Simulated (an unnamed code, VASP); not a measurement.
**BiSbTe2S: VASP beside the unnamed code**

```
Sb Bi Te S
1.0
     5.34373    0.00000    0.00000
    -2.67187    4.62781    0.00000
     0.00000    0.00000    6.32644
Sb Bi Te S
1 1 2 1
Direct
  0.33333 0.66667 0.50000
  0.33333 0.66667 0.00000
  0.66667 0.33333 0.50000
  0.00000 0.00000 0.00000
  0.66667 0.33333 0.00000
```

Alike in both runs: functional PBE; k mesh 6 × 6 × 2; occupations gaussian, width 0.1 eV; no spin polarisation.

The unnamed code relaxed the structure, and its values are those at the end. VASP's run is a single point on that final structure, the one shown.

|  | VASP | unnamed code |
| --- | --- | --- |
| version | VASP 6.6.1 | unnamed code |
| potentials or method | VASP PAW PBE potentials, release 64 (Sb, Bi_d, Te, S) | scalar-relativistic, plane waves, PAW |
| plane-wave cutoff (eV) | 520 | 420 |
| valence electrons in the cell | 38 | 68 |

|  | VASP | unnamed code | unnamed code less VASP |
| --- | --- | --- | --- |
| gap on the k mesh at the Fermi level (eV) | none | none | - |
| pressure (GPa) | 0.1 | 0.2 | +0.06 |

A gap of «none» marks a metal or a gap that the smearing closes. VASP's potentials hold 38 valence electrons a cell and the unnamed code's 68, so a difference there can come from the potentials and not from the codes.

The k mesh is coarse, so the values compare programs but aren't converged. Spin-orbit coupling is off throughout.

Run times:

- unnamed code: 158 s of wall time on 1 thread of an AMD EPYC 7R43 (Zen 3), started by `dft run input.yaml --threads 1 --pin off --max-ram 2560MiB --backend cpu --events-out ev --progress --plain --runs-dir out`.

Each time is that of a single run on a host shared with other jobs, which can slow it. The unnamed code's time covers its whole relaxation, of 10 steps. The unnamed code was a development build.
